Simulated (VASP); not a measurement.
# Pt (Im-3m) in VASP: further runs

The runs below take Pt through single point, with r2SCAN, PBE.

All numbers are computed with VASP 6.6.1; they aren't measurements. Logs are shortened: lines on timing, memory, paths and dates and some standing lists are left out, and cuts for length are marked.

## (1) The cell of the first run

Symmetry: Im-3m, No. 229, cubic system. Conventional cell: a = 3.139 Å, b = 3.139 Å, c = 3.139 Å, α = 90.00°, β = 90.00°, γ = 90.00°. Within 3.6 Å of Pt (site symmetry m-3m) lie 14 Pt at 2.72 to 3.14 Å.

This isn't the form of Pt at room conditions, which is fcc.

## (2) Single point, r2SCAN (15.47 Å³/atom)

POSCAR

```
Pt
1.0
   -1.5695546253      1.5695546253      1.5695546253
    1.5695546253     -1.5695546253      1.5695546253
    1.5695546253      1.5695546253     -1.5695546253
Pt
1
Direct
    0.0000000000      0.0000000000      0.0000000000
```

INCAR.step1

```
SYSTEM = Pt
PREC = Accurate
ENCUT = 550
ISMEAR = 0
SIGMA = 0.05
LREAL = .False.
LASPH = .True.
NELM = 120
NBANDS = 11
GGA = PE
ALGO = Normal
EDIFF = 1E-5
LWAVE = .True.
LCHARG = .False.
GGA_COMPAT = .False.
```

INCAR.step2

```
SYSTEM = Pt
PREC = Accurate
ENCUT = 550
EDIFF = 1E-6
ISMEAR = 0
SIGMA = 0.05
LREAL = .False.
LASPH = .True.
NELM = 120
ALGO = Normal
ISIF = 2
LWAVE = .False.
LCHARG = .False.
METAGGA = R2SCAN
LMIXTAU = .True.
NBANDS = 11
ISTART = 1
GGA_COMPAT = .False.
```

KPOINTS

```
Automatic mesh
0
Gamma
  18 18 18
  0 0 0
```

Potentials or basis: VASP PAW PBE potentials, release 64 (Pt).

Command:

```bash
$ cat potpaw_PBE.64/Pt/POTCAR > POTCAR
$ cp INCAR.step1 INCAR
$ mpirun -np 1 vasp_std > vasp.out
$ cp INCAR.step2 INCAR
$ mpirun -np 1 vasp_std > vasp.out
```

OUTCAR:

```text
SYSTEM = Pt
   PREC = Accurate
   ENCUT = 550
   EDIFF = 1E-6
   ISMEAR = 0
   LREAL = .False.
   LASPH = .True.
   NELM = 120
   ISIF = 2
   METAGGA = R2SCAN
   ISTART = 1

 ion  position               nearest neighbor table
   1  0.000  0.000  0.000-

  LATTYP: Found a body centered cubic cell.
 ALAT       =     3.1391092506

  Lattice vectors:

 A1 = (  -1.5695546253,   1.5695546253,   1.5695546253)
 A2 = (   1.5695546253,  -1.5695546253,   1.5695546253)
 A3 = (   1.5695546253,   1.5695546253,  -1.5695546253)

Analysis of symmetry for initial positions (statically):
=====================================================================
 Subroutine PRICEL returns:
 Original cell was already a primitive cell.

 Routine SETGRP: Setting up the symmetry group for a
 body centered cubic supercell.

 Subroutine GETGRP returns: Found 48 space group operations
 (whereof 48 operations were pure point group operations)
 out of a pool of 48 trial point group operations.

The static configuration has the point symmetry O_h .

Analysis of symmetry for dynamics (positions and initial velocities):
=====================================================================
 Subroutine PRICEL returns:
 Original cell was already a primitive cell.

 Routine SETGRP: Setting up the symmetry group for a
 body centered cubic supercell.

 Subroutine GETGRP returns: Found 48 space group operations
 (whereof 48 operations were pure point group operations)
 out of a pool of 48 trial point group operations.

The dynamic configuration has the point symmetry O_h .

 Subroutine INISYM returns: Found 48 space group operations
 (whereof 48 operations are pure point group operations),
 and found     1 'primitive' translations

----------------------------------------------------------------------------------------

                                     Primitive cell

  volume of cell :      15.4664

  direct lattice vectors                    reciprocal lattice vectors
    -1.569554625  1.569554625  1.569554625     0.000000000  0.318561707  0.318561707
     1.569554625 -1.569554625  1.569554625     0.318561707  0.000000000  0.318561707
     1.569554625  1.569554625 -1.569554625     0.318561707  0.318561707  0.000000000

  length of vectors
     2.718548356  2.718548356  2.718548356     0.450514286  0.450514286  0.450514286

  position of ions in fractional coordinates (direct lattice)
     0.000000000  0.000000000  0.000000000

  ion indices of the primitive-cell ions
   primitive index   ion index
                 1           1

----------------------------------------------------------------------------------------

 KPOINTS: Automatic mesh

Automatic generation of k-mesh.
 Grid dimensions read from file:
 generate k-points for:   18   18   18

 Generating k-lattice:

  Cartesian coordinates                     Fractional coordinates (reciprocal lattice)
     0.000000000  0.017697873  0.017697873     0.055555556  0.000000000  0.000000000
     0.017697873  0.000000000  0.017697873     0.000000000  0.055555556  0.000000000
     0.017697873  0.017697873  0.000000000     0.000000000  0.000000000  0.055555556

  Length of vectors
     0.025028571  0.025028571  0.025028571

  Shift w.r.t. Gamma in fractional coordinates (k-lattice)
     0.000000000  0.000000000  0.000000000

 Subroutine IBZKPT returns following result:
 ===========================================

 Found    195 irreducible k-points:

 Following reciprocal coordinates:
            Coordinates               Weight
  0.000000  0.000000  0.000000      1.000000
  0.055556  0.000000  0.000000     12.000000
  0.111111  0.000000  0.000000     12.000000
  0.166667  0.000000  0.000000     12.000000
  0.222222  0.000000  0.000000     12.000000
  0.277778  0.000000  0.000000     12.000000
[... 16 lines left out ...]
  0.333333  0.111111  0.000000     48.000000
  0.388889  0.111111  0.000000     48.000000
 [... further k-points ...]
   k-points           NKPTS =    195   k-points in BZ     NKDIM =    195   number of bands    NBANDS=     11
   number of dos      NEDOS =    301   number of ions     NIONS =      1
   total plane-waves  NPLWV =  13824
   dimension x,y,z NGX =    24 NGY =   24 NGZ =   24
   dimension x,y,z NGXF=    48 NGYF=   48 NGZF=   48
   ions per type =               1
   NGX,Y,Z   is equivalent  to a cutoff of  14.68, 14.68, 14.68 a.u.
   NGXF,Y,Z  is equivalent  to a cutoff of  29.35, 29.35, 29.35 a.u.
 SYSTEM =  Pt
   PREC   = accura    normal or accurate (medium, high low for compatibility)
   ISTART =      1    job   : 0-new  1-cont  2-samecut
   ICHARG =      0    charge: 1-file 2-atom 10-const
   ISPIN  =      1    spin polarized calculation?
   LNONCOLLINEAR =      F non collinear calculations
   LSORBIT =      F    spin-orbit coupling
   LASPH  =      T    aspherical Exc in radial PAW
   ENCUT  =  550.0 eV  40.42 Ry    6.36 a.u.   5.20  5.20  5.20*2*pi/ulx,y,z
   NELM   =    120;   NELMIN=  2; NELMDL=  0     # of ELM steps
   EDIFF  = 0.1E-05   stopping-criterion for ELM
   LREAL  =      F    real-space projection
   EDIFFG = 0.1E-04   stopping-criterion for IOM
   NSW    =      0    number of steps for IOM
   IBRION =     -1    ionic relax: 0-MD 1-quasi-New 2-CG
   NFREE  =      0    steps in history (QN), initial steepest desc. (CG)
   ISIF   =      2    stress and relaxation
   ISYM   =      2    0-nonsym 1-usesym 2-fastsym
   POTIM  = 0.5000    time-step for ionic-motion
   TEBEG  =    0.0;   TEEND  =   0.0 temperature during run
   PSTRESS=    0.0 pullay stress
   NELECT =      10.0000    total number of electrons
   NUPDOWN=      -1.0000    fix difference up-down
   EMIN   =  10.00;   EMAX   =-10.00  energy-range for DOS
   EFERMI =   0.00;   METHOD = LEGACY
   ISMEAR =     0;   SIGMA  =   0.05  broadening in eV -4-tet -1-fermi 0-gaus
   EFERMI_NEDOS =   21; number of points for ismear=-14 and -15
   IALGO  =     38    algorithm
   IMIX   =      4    mixing-type and parameters
     AMIX     =   0.40;   BMIX     =  1.00
     AMIX_MAG =   1.60;   BMIX_MAG =  1.00
  volume/ion in A,a.u.               =      15.47       104.37
  Fermi-wavevector in a.u.,A,eV,Ry     =   1.415615  2.675124 27.265599  2.003965
  Thomas-Fermi vector in A             =   2.537035
   LORBIT       =      0    0 simple, 1 ext, 2 COOP (PROOUT), +10 PAW based schemes
   METAGGA = R2SCAN    functional components
   LHFCALC =     F    Hartree Fock is set to
   AEXX    =    0.0000 exact exchange contribution
   IVDW    =     0    specifies the selected vdW correction
   LEPSILON=     F    determine dielectric tensor
   LRPA    =     F    only Hartree local field effects (RPA)
 non-spin polarized calculation
 Gauss-broadening in eV      SIGMA  =   0.05
  energy-cutoff  :      550.00
  volume of cell :       15.47
 maximum number of plane-waves:       468
 NGX is ok and might be reduce to    24

 number of electron      10.0000001 magnetization

 Free energy of the ion-electron system (eV)
  ---------------------------------------------------
  ext. energy  EPLUGINS =         0.00000000
  ---------------------------------------------------
  free energy    TOTEN  =       -51.41352025 eV

  energy without entropy =      -51.41277702  energy(sigma->0) =      -51.41314864

 E-fermi :  10.3770     XC(G=0): -14.4288

 val. band max:       10.3560867700   @ k =  -0.2778   0.2778   0.2222
 cond. band min:      10.3840844973   @ k =  -0.3889   0.3889   0.2222
 fundamental gap:      0.0279977272
 Fermi energy:        10.3770231483

 k-point     1 :       0.0000    0.0000    0.0000
  band No.  band energies     occupation
      1       0.3724      2.00000
      2       6.6086      2.00000
      3       6.6086      2.00000
      4       6.6086      2.00000
      5       9.1897      2.00000
      6       9.1897      2.00000
      7      28.4257      0.00000
      8      28.4257      0.00000
      9      28.4257      0.00000
     10      39.1181      0.00000
     11      39.1181      0.00000

 k-point     2 :       0.0556    0.0000    0.0000
  band No.  band energies     occupation
      1       0.5064      2.00000
      2       6.5558      2.00000
      3       6.6094      2.00000
      4       6.7168      2.00000
      5       9.1211      2.00000
      6       9.1930      2.00000
      7      28.4908      0.00000
      8      28.5385      0.00000
      9      28.6222      0.00000
     10      37.1088      0.00000
     11      37.6664      0.00000

 k-point     3 :       0.1111    0.0000    0.0000
  band No.  band energies     occupation
      1       0.8968      2.00000
      2       6.4067      2.00000
      3       6.6035      2.00000
      4       7.0362      2.00000
      5       8.9568      2.00000
      6       9.2045      2.00000
      7      28.5968      0.00000
      8      28.7085      0.00000
      9      29.1974      0.00000
     10      35.3857      0.00000
     11      35.7313      0.00000

 k-point     4 :       0.1667    0.0000    0.0000
  band No.  band energies     occupation
      1       1.5026      2.00000
      2       6.1863      2.00000
      3       6.5832      2.00000
      4       7.5516      2.00000
      5       8.7973      2.00000
      6       9.2283      2.00000
      7      28.3423      0.00000
      8      28.4591      0.00000
      9      30.1112      0.00000
     10      34.3029      0.00000
     11      34.4389      0.00000

 k-point     5 :       0.2222    0.0000    0.0000
  band No.  band energies     occupation
      1       2.2294      2.00000
      2       5.9282      2.00000
      3       6.6005      2.00000
      4       8.2344      2.00000
      5       8.7347      2.00000
      6       9.2682      2.00000
      7      26.8390      0.00000
      8      27.8175      0.00000
      9      31.3004      0.00000
     10      34.0517      0.00000
     11      34.2842      0.00000
[... 211 lines left out ...]
 k-point    21 :       0.2222    0.1111   -0.0000
  band No.  band energies     occupation
      1       3.2405      2.00000
      2       5.7370      2.00000
      3       6.3765      2.00000
      4       8.6228      2.00000
      5       9.4181      2.00000
      6       9.6813      2.00000
      7      24.5256      0.00000
      8      26.7363      0.00000
      9      29.7517      0.00000
     10      31.8728      0.00000
     11      35.9828      0.00000

 k-point    22 :       0.2778    0.1111    0.0000
  band No.  band energies     occupation
      1       3.6331      2.00000
      2       5.5116      2.00000
      3       6.8782      2.00000
      4       8.7737      2.00000
      5       9.5176      2.00000
      6      10.6642      0.00000
      7      22.1080      0.00000
      8      25.7990      0.00000
      9      28.5196      0.00000
     10      33.0907      0.00000
     11      36.8450      0.00000

 k-point    23 :       0.3333    0.1111    0.0000
  band No.  band energies     occupation
      1       3.7267      2.00000
      2       5.3403      2.00000
      3       7.6500      2.00000
      4       8.9547      2.00000
      5       9.6638      2.00000
      6      11.7091      0.00000
      7      19.7995      0.00000
      8      25.0175      0.00000
      9      27.4136      0.00000
     10      34.2637      0.00000
     11      36.6611      0.00000

 k-point    24 :       0.3889    0.1111    0.0000
  band No.  band energies     occupation
      1       3.7014      2.00000
      2       5.2340      2.00000
      3       8.2900      2.00000
      4       9.0101      2.00000
      5       9.9914      2.00000
      6      12.7044      0.00000
      7      17.8652      0.00000
      8      24.4905      0.00000
      9      26.6351      0.00000
     10      35.1391      0.00000
     11      36.1634      0.00000

 [... further k-points ...]
[... 5 lines left out ...]
  --------------------------------------------------------------------------------------
  -------------------------------------------------------------------------------------
  Total        0.0555597      0.0555597      0.0555597      0.0000000      0.0000000      0.0000000
  in kB        5.7554775      5.7554775      5.7554775      0.0000000      0.0000000      0.0000000
  external PRESSURE =       5.7554775 kB  Pullay stress =       0.0000000 kB

 VOLUME and BASIS-vectors are now :
 -----------------------------------------------------------------------------
  energy-cutoff  :      550.00
  volume of cell :       15.47
      direct lattice vectors                 reciprocal lattice vectors
    -1.569554625  1.569554625  1.569554625     0.000000000  0.318561707  0.318561707
     1.569554625 -1.569554625  1.569554625     0.318561707  0.000000000  0.318561707
     1.569554625  1.569554625 -1.569554625     0.318561707  0.318561707  0.000000000

 POSITION                                       TOTAL-FORCE (eV/Angst)
 -----------------------------------------------------------------------------------
      0.00000      0.00000      0.00000        -0.000000      0.000000      0.000000
 -----------------------------------------------------------------------------------
    total drift:                               -0.000000      0.000000     -0.000000

  FREE ENERGIE OF THE ION-ELECTRON SYSTEM (eV)
  ---------------------------------------------------
  free  energy   TOTEN  =       -51.4135202478 eV

  energy  without entropy=      -51.4127770228  energy(sigma->0) =      -51.41314864
```

Wall time 1.7 min (1 thread of Intel Xeon 8481C, shared host); peak memory 0.17 GiB.

Results:

```
Free energy            : -51.4135 eV
Pressure               : 0.6 GPa
Band gap on the k mesh : zero (bands 5 and 6 overlap by 2.40 eV)
```

Caveat: the PAW data sets were made with another functional, which shifts forces and pressure a little; spin-orbit coupling is left out, which moves the levels of the heavy elements.

(Part 1 of 2 ends here.)

The gap in the log of VASP goes by the Fermi energy; the results here count the filled bands.